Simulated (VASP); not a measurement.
Set up this calculation in VASP 6.6.1, as the native input.

```
Task                   : single point
Functional             : LDA
Potentials or basis    : VASP PAW LDA potentials, release 64 (Ge_d, O, S)
Cutoff                 : 520 eV
k mesh                 : 12 × 12 × 1
Occupations            : fermi-dirac, width 0.02 eV
Spin                   : no spin polarisation
Dipole correction      : yes
Further INCAR settings : ALGO = Normal; EDIFF = 1e-06; NBANDS = 20
```

The structure of GeSO lies in POSCAR:

```
GeSO
1.0
    3.0472481427      0.0000000000      0.0000000000
   -1.5236240713      2.6389943032      0.0000000000
    0.0000000000      0.0000000000     29.0143240024
Ge O S
1 1 1
Direct
    0.3333333333      0.6666666667      0.3169378266
    0.6666666667      0.3333333333      0.3522385202
    0.6666666667      0.3333333333      0.2613984962
```

The input as run:

INCAR

```
  PREC = Accurate
  ENCUT = 520
  EDIFF = 1E-6
  ISMEAR = -1
  SIGMA = 0.02
  LREAL = F
  LASPH = T
  NELM = 100
  ALGO = Normal
  ISIF = 2
  LWAVE = F
  LCHARG = F
  LDIPOL = T
  IDIPOL = 3
  DIPOL = 0.5 0.5 0.310
  NBANDS = 20
```

KPOINTS

```
regular mesh
0
Gamma
  12 12 1
```

Potentials or basis: VASP PAW LDA potentials, release 64 (Ge_d, O, S).

Command:

```bash
$ cat potpaw_LDA.64/Ge_d/POTCAR potpaw_LDA.64/O/POTCAR potpaw_LDA.64/S/POTCAR > POTCAR
$ mpirun -np 1 vasp_std > vasp.out
```

It gave:

| Quantity | Value |
| --- | --- |
| Largest force | 0.075 eV/Å |
| Band gap on the k mesh | zero (bands 13 and 14 overlap by 0.39 eV) |

Wall time 77 s on 1 thread of Intel(R) Xeon(R) Platinum 8488C (Sapphire Rapids) (shared host), peak memory 0.31 GiB.
